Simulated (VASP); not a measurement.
Runs of VASP 6.6.1 on CdTe. The structure is that of space group F-43m (No. 216), or close to it. The cells are those of the table. 

| task | cell | cutoff (eV) | gap on the mesh (eV) | pressure (GPa) |
| --- | --- | --- | --- | --- |
| single point | a = 4.130 Å, angles 60.0°, 2 atoms | 500 | (b) | 25.8 |
| relaxation of cell and atoms | relaxed to -3 GPa from a = 4.532 Å, angles 60.0°, 2 atoms | 500 | 0.40 | -3.0 |
| single point | a = 4.361 Å, angles 60.0°, 2 atoms | 520 | 1.02 | (a) |
| single point | a = 4.562 Å, angles 60.0°, 2 atoms | 520 | (c) | -0.6 |
| single point | a = 4.202 Å, angles 60.0°, 2 atoms | 500 | 1.37 | 18.7 |
| relaxation of cell and atoms | relaxed to 6 GPa from a = 4.532 Å, angles 60.0°, 2 atoms | 500 | 0.96 | 6.0 |
| relaxation of cell and atoms | relaxed to 7 GPa from a = 4.532 Å, angles 60.0°, 2 atoms | 600 | 1.00 | 7.0 |

Alike in all rows: level LDA; potentials or basis VASP PAW LDA potentials, release 64 (Cd, Te); no spin polarisation; k mesh 8 × 8 × 8; smearing gaussian 0.01 eV.

Q: Fill in the values left out.

A: (a) 7.4; (b) 1.53; (c) 0.59.

Caveats: spin-orbit coupling is left out, which moves the levels of the heavy elements; the cell stands under pressure (at least some runs); the cell is relaxed towards a set pressure, so the run minimises the enthalpy, not the energy (at least some runs); semilocal functionals underestimate gaps, and a narrow one can read as zero (at least some runs).

A k mesh can miss the band edges, and the runs leave out spin-orbit coupling on Cd, Te.

Wall-clock times with 2 atoms in the input: LDA single point (4 runs), 15 to 33 s each; LDA cell relaxation (3 runs), 46 s to 2.4 min each. They ran on one MPI rank of Intel Xeon 6975P-C (Granite Rapids) or Intel Xeon 8481C. Launch command: `mpirun -np 1 vasp_std > vasp.out`. Each time covers all that its run computed. The hosts were shared with other jobs, which can slow a run.
